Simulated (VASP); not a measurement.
The system is Ta.

```
Ta
1.0
    -1.65128    1.65128    1.65128
     1.65128   -1.65128    1.65128
     1.65128    1.65128   -1.65128
Ta
1
Direct
  0.00000 0.00000 0.00000
```

```yaml
Program: VASP 6.6.1
Task: relaxation of cell and atoms
Functional: LDA
Potentials_or_basis: VASP PAW LDA potentials, release 64 (Ta_pv)
Cutoff: 500 eV
k_mesh: 14 × 14 × 14
Occupations: fermi-dirac, width 0.05 eV
Spin: no spin polarisation
```

At the start: pressure -8.1 GPa; volume 18.01 Å³/atom.

Problem. How do energy, volume and symmetry change on relaxing?

Solution. Over 7 steps the energy falls by 18.0 meV/atom and the volume is 17.32 Å³/atom (-3.8 %); space group Im-3m (No. 229, to 0.1 Å) before and after.

The path:
```
step  energy change (eV)  largest force (eV/Å)  pressure (GPa)  volume (Å³)
   1              0.0000                0.0000           -8.09        18.01
   2              0.0970                0.0000           25.20        15.74
   3             -0.0180                0.0000           -0.30        17.34
   4             -0.0180                0.0000           -0.03        17.32
   5             -0.0180                0.0000            0.14        17.31
   6             -0.0180                0.0000           -0.25        17.34
   7             -0.0180                0.0000            0.00        17.32
```

Final structure:
```
Ta
1.0
    -1.62986    1.62986    1.62986
     1.62986   -1.62986    1.62986
     1.62986    1.62986   -1.62986
Ta
1
Direct
  0.00000 0.00000 0.00000
```

Timing: the LDA cell relaxation behind this took 43 s on one MPI rank of Intel Xeon 8481C. Launch command: `mpirun -np 1 vasp_std > vasp.out`. The host was shared, so the time is rough.
